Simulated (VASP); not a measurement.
# InSi47O95 (a cell with a defect) in VASP: single point with PBE

Aim: the single point of InSi47O95 (a cell with a defect) with PBE.

All numbers are computed with VASP 6.6.1; they aren't measurements. Logs are shortened: lines on timing, memory, paths and dates and some standing lists are left out, and cuts for length are marked.

**1. The cell of the first run**

The cell holds a defect, 143 atoms: a = 11.362 Å, b = 14.372 Å, c = 14.189 Å, α = 90.00°, β = 90.00°, γ = 108.43°.

**2. Single point, PBE, collinear spin**

The input, INCAR:

```
SYSTEM = InSi47O95
PREC     = Accurate       ! precision mode
ENCUT    = 520            ! plane-wave cutoff, eV
EDIFF    = 1E-6           ! SCF threshold, eV
ISMEAR   = -1             ! smearing method
SIGMA    = 0.01           ! smearing width, eV
LREAL    = Auto         
LASPH    = .TRUE.         ! aspherical terms in the spheres
NELM     = 200            ! most SCF steps
ALGO     = Normal         ! electronic algorithm
ISIF     = 2              ! what is computed and relaxed
LWAVE    = .FALSE.        ! write WAVECAR
LCHARG   = .FALSE.        ! write CHGCAR
ISPIN    = 2              ! spin polarisation
MAGMOM   = 0.007 0.007 0.007 0.007 0.007 0.007 0.007 0.007 0.007 0.007 0.007 0.007 0.007 0.007 0.007 0.007 0.007 0.007 0.007 0.007 0.007 0.007 0.007 0.007 0.007 0.007 0.007 0.007 0.007 0.007 0.007 0.007 0.007 0.007 0.007 0.007 0.007 0.007 0.007 0.007 0.007 0.007 0.007 0.007 0.007 0.007 0.007 0.007 0.007 0.007 0.007 0.007 0.007 0.007 0.007 0.007 0.007 0.007 0.007 0.007 0.007 0.007 0.007 0.007 0.007 0.007 0.007 0.007 0.007 0.007 0.007 0.007 0.007 0.007 0.007 0.007 0.007 0.007 0.007 0.007 0.007 0.007 0.007 0.007 0.007 0.007 0.007 0.007 0.007 0.007 0.007 0.007 0.007 0.007 0.007 0.007 0.007 0.007 0.007 0.007 0.007 0.007 0.007 0.007 0.007 0.007 0.007 0.007 0.007 0.007 0.007 0.007 0.007 0.007 0.007 0.007 0.007 0.007 0.007 0.007 0.007 0.007 0.007 0.007 0.007 0.007 0.007 0.007 0.007 0.007 0.007 0.007 0.007 0.007 0.007 0.007 0.007 0.007 0.007 0.007 0.007 0.007 0.007 ! initial moments
LORBIT   = 11             ! projections on sites
NUPDOWN  = 1.0            ! fixed moment
GGA      = PE             ! functional
NBANDS   = 466            ! bands
GGA_COMPAT= .FALSE.      
NCORE    = 4
```

The input, KPOINTS:

```
Automatic mesh
0
G
  1 1 1
  0 0 0
```

The input, POSCAR:

```
InSi47O95
1.0
   10.1627853800      5.0813926900      0.0000000000
  -10.1627853800     10.1627853800      0.0000000000
    0.0000000000      0.0000000000     14.1888197800
Si O In
47 95 1
Direct
    0.1362426357      0.2797951113      0.2414875975
    0.4582832192      0.1150016414      0.2457112751
    0.8079074479      0.4584500042      0.2467760571
   -0.0172207382      0.1121415331      0.3752846313
    0.3426881381      0.4266038136      0.3701822337
    0.6272945616      0.2890294235      0.3605727664
[... 135 lines left out ...]
    0.7016655769      0.8494622629      0.7878385358
    0.5139188196      0.3906535972      0.5204608357
```

Potentials or basis: VASP PAW PBE potentials, release 64 (Si, O, In_d).

Run with:

```
$ cat potpaw_PBE.64/Si/POTCAR potpaw_PBE.64/O/POTCAR potpaw_PBE.64/In_d/POTCAR > POTCAR
$ mpirun -np 8 vasp_gam > vasp.out
```

OUTCAR:

```text
SYSTEM = InSi47O95
   PREC = Accurate
   ENCUT = 520
   EDIFF = 1E-6
   ISMEAR = -1
   LREAL = Auto
   LASPH = .TRUE.
   NELM = 200
   ISIF = 2
   ISPIN = 2
   LORBIT = 11
   NUPDOWN = 1.0
   GGA = PE

 ion  position               nearest neighbor table
   1  0.136  0.280  0.241-  68 1.62  48 1.62  62 1.63  53 1.64   8 3.11   7 3.12   4 3.13
   2  0.458  0.115  0.246-  54 1.62  63 1.62  49 1.62  69 1.62   6 3.09  28 3.13   8 3.14
   3  0.808  0.458  0.247-  70 1.62  50 1.62 112 1.63 103 1.63   6 3.10  27 3.11  32 3.12   7 3.14

   4  0.983  0.112  0.375-  51 1.62  55 1.63  67 1.63  68 1.63  26 3.12   1 3.13
   5  0.343  0.427  0.370- 117 1.62  53 1.62  65 1.63 143 3.04  25 3.14
   6  0.627  0.289  0.361-  70 1.63  54 1.63  52 1.67  66 1.70   2 3.09   3 3.10 143 3.18
   7  0.999  0.396  0.122-  50 1.62  59 1.62  58 1.63  62 1.63   1 3.12  12 3.14   3 3.14
   8  0.330  0.229  0.114-  63 1.62  60 1.62  56 1.62  48 1.63  10 3.09   1 3.11  11 3.13   2 3.14

   9  0.660  0.059  0.126-  49 1.62  64 1.63  61 1.63 105 1.63  34 3.10  12 3.12
  10  0.193  0.046  0.997- 137 1.62  74 1.62 107 1.63  56 1.63  30 3.08   8 3.09  16 3.13
  11  0.533  0.385  0.997-  90 1.62  60 1.63  57 1.63  75 1.63  17 3.11  18 3.12   8 3.13
  12  0.852  0.212  0.002-  61 1.63  58 1.63  76 1.63  91 1.63  16 3.09  18 3.11   9 3.12   7 3.14

  13  0.134  0.284  0.757-  71 1.62  92 1.62  86 1.63  77 1.63  20 3.12  17 3.14
  14  0.464  0.106  0.756-  93 1.62  72 1.62  78 1.62  87 1.63  20 3.00  21 3.12  40 3.14
  15  0.816  0.455  0.757-  73 1.63 127 1.63 136 1.63  94 1.63  39 3.04  44 3.08  19 3.12  18 3.13
[... 134 lines left out ...]
 141  0.386  0.512  0.783-  17 1.63  37 1.63
 142  0.702  0.849  0.788-  41 1.62  38 1.63
 143  0.514  0.391  0.520-  84 2.00  81 2.00  66 2.01   5 3.04   6 3.18  44 3.22  20 3.23

  LATTYP: Found a simple monoclinic cell.
 ALAT       =    11.3623394752
 B/A-ratio  =     1.2487586567
 C/A-ratio  =     1.2649110641
 COS(beta)  =    -0.3162277660

  Lattice vectors:

 A1 = (  10.1627853800,   5.0813926900,   0.0000000000)
 A2 = (   0.0000000000,   0.0000000000, -14.1888197800)
 A3 = ( -10.1627853800,  10.1627853800,   0.0000000000)

Analysis of symmetry for initial positions (statically):
=====================================================================
 Subroutine PRICEL returns:
 Original cell was already a primitive cell.

 Routine SETGRP: Setting up the symmetry group for a
 simple monoclinic supercell.

 Subroutine GETGRP returns: Found  1 space group operations
 (whereof  1 operations were pure point group operations)
 out of a pool of  4 trial point group operations.

The static configuration has the point symmetry C_1 .

Analysis of symmetry for dynamics (positions and initial velocities):
=====================================================================
 Subroutine PRICEL returns:
 Original cell was already a primitive cell.

 Routine SETGRP: Setting up the symmetry group for a
 simple monoclinic supercell.

 Subroutine GETGRP returns: Found  1 space group operations
 (whereof  1 operations were pure point group operations)
 out of a pool of  4 trial point group operations.

The dynamic configuration has the point symmetry C_1 .

Analysis of structural, dynamic, and magnetic symmetry:
=====================================================================
 Subroutine PRICEL returns:
 Original cell was already a primitive cell.

 Routine SETGRP: Setting up the symmetry group for a
 simple monoclinic supercell.

 Subroutine GETGRP returns: Found  1 space group operations
 (whereof  1 operations were pure point group operations)
 out of a pool of  4 trial point group operations.

The overall configuration has the point symmetry C_1 .

 Subroutine INISYM returns: Found  1 space group operations
 (whereof  1 operations are pure point group operations),
 and found     1 'primitive' translations

----------------------------------------------------------------------------------------

                                     Primitive cell

  volume of cell :    2198.1789

  direct lattice vectors                    reciprocal lattice vectors
    10.162785380  5.081392690  0.000000000     0.065598814  0.065598814  0.000000000
   -10.162785380 10.162785380  0.000000000    -0.032799407  0.065598814  0.000000000
     0.000000000  0.000000000 14.188819780     0.000000000  0.000000000  0.070478025

  length of vectors
    11.362339475 14.372348916 14.188819780     0.092770732  0.073341704  0.070478025

  position of ions in fractional coordinates (direct lattice)
     0.136242636  0.279795111  0.241487597
     0.458283219  0.115001641  0.245711275
     0.807907448  0.458450004  0.246776057
     0.982779262  0.112141533  0.375284631
     0.342688138  0.426603814  0.370182234
     0.627294562  0.289029423  0.360572766
[... 135 lines left out ...]
     0.701665577  0.849462263  0.787838536
     0.513918820  0.390653597  0.520460836

  ion indices of the primitive-cell ions
   primitive index   ion index
                 1           1
                 2           2
                 3           3
                 4           4
                 5           5
                 6           6
[... 22 lines left out ...]
                29          29
                30          30
   k-points           NKPTS =      1   k-points in BZ     NKDIM =      1   number of bands    NBANDS=    466
   number of dos      NEDOS =    301   number of ions     NIONS =    143
   total plane-waves  NPLWV = ******
   dimension x,y,z NGX =    90 NGY =  108 NGZ =  108
   dimension x,y,z NGXF=   180 NGYF=  216 NGZF=  216
   ions per type =              47  95   1
   NGX,Y,Z   is equivalent  to a cutoff of  13.17, 12.49, 12.65 a.u.
   NGXF,Y,Z  is equivalent  to a cutoff of  26.34, 24.98, 25.31 a.u.
 SYSTEM =  InSi47O95
   PREC   = accura    normal or accurate (medium, high low for compatibility)
   ISTART =      0    job   : 0-new  1-cont  2-samecut
   ICHARG =      2    charge: 1-file 2-atom 10-const
   ISPIN  =      2    spin polarized calculation?
   LNONCOLLINEAR =      F non collinear calculations
   LSORBIT =      F    spin-orbit coupling
   LASPH  =      T    aspherical Exc in radial PAW
   ENCUT  =  520.0 eV  38.22 Ry    6.18 a.u.  21.13 26.72 26.38*2*pi/ulx,y,z
   NELM   =    200;   NELMIN=  2; NELMDL= -5     # of ELM steps
   EDIFF  = 0.1E-05   stopping-criterion for ELM
   LREAL  =      T    real-space projection
   EDIFFG = 0.1E-04   stopping-criterion for IOM
   NSW    =      0    number of steps for IOM
   IBRION =     -1    ionic relax: 0-MD 1-quasi-New 2-CG
   NFREE  =      0    steps in history (QN), initial steepest desc. (CG)
   ISIF   =      2    stress and relaxation
   ISYM   =      2    0-nonsym 1-usesym 2-fastsym
   POTIM  = 0.5000    time-step for ionic-motion
   TEBEG  =    0.0;   TEEND  =   0.0 temperature during run
   PSTRESS=    0.0 pullay stress
   NELECT =     771.0000    total number of electrons
   NUPDOWN=       1.0000    fix difference up-down
   EMIN   =  10.00;   EMAX   =-10.00  energy-range for DOS
   EFERMI =   0.00;   METHOD = LEGACY
   ISMEAR =    -1;   SIGMA  =   0.01  broadening in eV -4-tet -1-fermi 0-gaus
   EFERMI_NEDOS =   21; number of points for ismear=-14 and -15
   IALGO  =     38    algorithm
   IMIX   =      4    mixing-type and parameters
     AMIX     =   0.40;   BMIX     =  1.00
     AMIX_MAG =   1.60;   BMIX_MAG =  1.00
  volume/ion in A,a.u.               =      15.37       103.73
  Fermi-wavevector in a.u.,A,eV,Ry     =   1.154530  2.181746 18.135748  1.332940
  Thomas-Fermi vector in A             =   2.291166
   LORBIT       =     11    0 simple, 1 ext, 2 COOP (PROOUT), +10 PAW based schemes
   GGA     = PE    functional components
   LHFCALC =     F    Hartree Fock is set to
   AEXX    =    0.0000 exact exchange contribution
   IVDW    =     0    specifies the selected vdW correction
   LEPSILON=     F    determine dielectric tensor
   LRPA    =     F    only Hartree local field effects (RPA)
 spin polarized calculation
  energy-cutoff  :      520.00
  volume of cell :     2198.18
 maximum number of plane-waves:     29594
 NGX is ok and might be reduce to    90
   NGX = 43   NGY = 53   NGZ = 53

 number of electron     770.9999987 magnetization       0.9999999

 Free energy of the ion-electron system (eV)
  ---------------------------------------------------
  ext. energy  EPLUGINS =         0.00000000
  ---------------------------------------------------
  free energy    TOTEN  =     -1120.76277953 eV

  energy without entropy =    -1120.76277953  energy(sigma->0) =    -1120.76277953

 E-fermi :   0.1119     XC(G=0):  -8.1184

 val. band max:        1.4097500307   @ k =   0.0000   0.0000   0.0000
 cond. band min:       2.5160805823   @ k =   0.0000   0.0000   0.0000
 fundamental gap:      1.1063305516
 Fermi energy:         1.7135668484

 spin component 1

 k-point     1 :       0.0000    0.0000    0.0000
  band No.  band energies     occupation
      1     -19.5804      1.00000
      2     -19.3651      1.00000
      3     -19.3398      1.00000
      4     -19.3215      1.00000
      5     -19.3069      1.00000
      6     -19.2080      1.00000
[... 389 lines left out ...]
    396       7.1852      0.00000
    397       7.2010      0.00000
 Fermi energy:         0.1119270953

 spin component 2

 k-point     1 :       0.0000    0.0000    0.0000
  band No.  band energies     occupation
      1     -19.5739      1.00000
      2     -19.3499      1.00000
      3     -19.3347      1.00000
      4     -19.3193      1.00000
      5     -19.3019      1.00000
      6     -19.1999      1.00000
[... 389 lines left out ...]
    396       7.1920      0.00000
    397       7.2186      0.00000
 [bands above 397 left out]

------------------------ aborting loop because EDIFF is reached ----------------------------------------

  FORCE on cell =-STRESS in cart. coord.  units (eV):
  Direction    XX          YY          ZZ          XY          YZ          ZX
  --------------------------------------------------------------------------------------
  -------------------------------------------------------------------------------------
  Total      -11.8719021      6.2597633      9.0521798     -0.5159955     -0.2552896     -2.8549231
  in kB       -8.6530228      4.5625271      6.5978238     -0.3760914     -0.1860718     -2.0808557
  external PRESSURE =       0.8357760 kB  Pullay stress =       0.0000000 kB

 VOLUME and BASIS-vectors are now :
 -----------------------------------------------------------------------------
  energy-cutoff  :      520.00
  volume of cell :     2198.18
      direct lattice vectors                 reciprocal lattice vectors
    10.162785380  5.081392690  0.000000000     0.065598814  0.065598814  0.000000000
   -10.162785380 10.162785380  0.000000000    -0.032799407  0.065598814  0.000000000
     0.000000000  0.000000000 14.188819780     0.000000000  0.000000000  0.070478025

 POSITION                                       TOTAL-FORCE (eV/Angst)
 -----------------------------------------------------------------------------------
     -1.45889      3.53580      3.42642        -0.206178      0.049263      0.000017
      3.48870      3.49745      3.48635         0.024012     -0.126282      0.011114
      3.55146      8.76442      3.50146         0.019666      0.064174      0.004405
      8.84810      6.13356      5.32485        -0.007645     -0.110010     -0.170562
     -0.85282      6.07682      5.25245        -0.409040      0.041219      0.137858
      3.43772      6.12487      5.11610        -0.338392     -0.213731     -0.194863
[... 135 lines left out ...]
     -1.50203     12.19834     11.17850        -0.073142      0.040655     -0.007254
      1.25272      6.58155      7.38473        -0.594411      0.098119      0.214444
 -----------------------------------------------------------------------------------
    total drift:                               -0.008913      0.001529      0.024755

  FREE ENERGIE OF THE ION-ELECTRON SYSTEM (eV)
  ---------------------------------------------------
  free  energy   TOTEN  =     -1120.7627795293 eV

  energy  without entropy=    -1120.7627795293  energy(sigma->0) =    -1120.76277953

 total charge

# of ion       s       p       d       tot
------------------------------------------
    1        0.636   0.975   0.000   1.611
    2        0.638   0.987   0.000   1.625
    3        0.637   0.978   0.000   1.615
    4        0.627   0.965   0.000   1.593
    5        0.666   0.903   0.000   1.568
    6        0.635   0.930   0.000   1.564
[... 135 lines left out ...]
  142        1.547   3.687   0.000   5.235
  143        0.730   0.682  10.025  11.437
--------------------------------------------------
tot        177.633 396.538  10.025 584.196

 magnetization (x)

# of ion       s       p       d       tot
------------------------------------------
    1        0.002   0.002   0.000   0.004
    2        0.000   0.000   0.000   0.000
    3        0.000   0.000   0.000   0.000
    4        0.000  -0.000   0.000   0.000
    5        0.078   0.101   0.000   0.179
    6        0.008   0.011   0.000   0.019
[... 135 lines left out ...]
  142        0.000   0.000   0.000   0.000
  143        0.029   0.037   0.013   0.079
--------------------------------------------------
tot          0.178   0.401   0.013   0.592
```

It took 13 min on 8 MPI ranks of AMD EPYC 7R13 (Zen 3), shared host; peak memory 0.54 GiB.

Results:

```
Free energy                                           : -1120.7628 eV
Pressure                                              : 0.1 GPa
Largest force                                         : 2.336 eV/Å
Net moment                                            : 1.00 μB per cell
Site moments                                          : Si +0.00, +0.18, +0.02, -0.00, +0.01 (each value once); O +0.00, +0.03, +0.01, -0.00, +0.06, +0.09, +0.02 (each value once); In +0.08 μB
Valence electrons inside the program's atomic spheres : Si 1.61, 1.62, 1.59, 1.57, 1.56, 1.60, 1.64, 1.58 (each value once); O 5.23, 5.25, 5.24, 5.20, 5.22, 5.21, 5.04, 5.11, 5.10 (each value once); In 11.44
```

Stress tensor (GPa, compression positive):
```
-0.87 -0.04 -0.21
-0.04  0.46 -0.02
-0.21 -0.02  0.66
```

Caveat: the k points lie up to 0.58 Å⁻¹ apart; spin-orbit coupling is left out, which moves the levels of the heavy elements; the total moment is fixed, so each spin has its own Fermi level and the state may be an excited one.
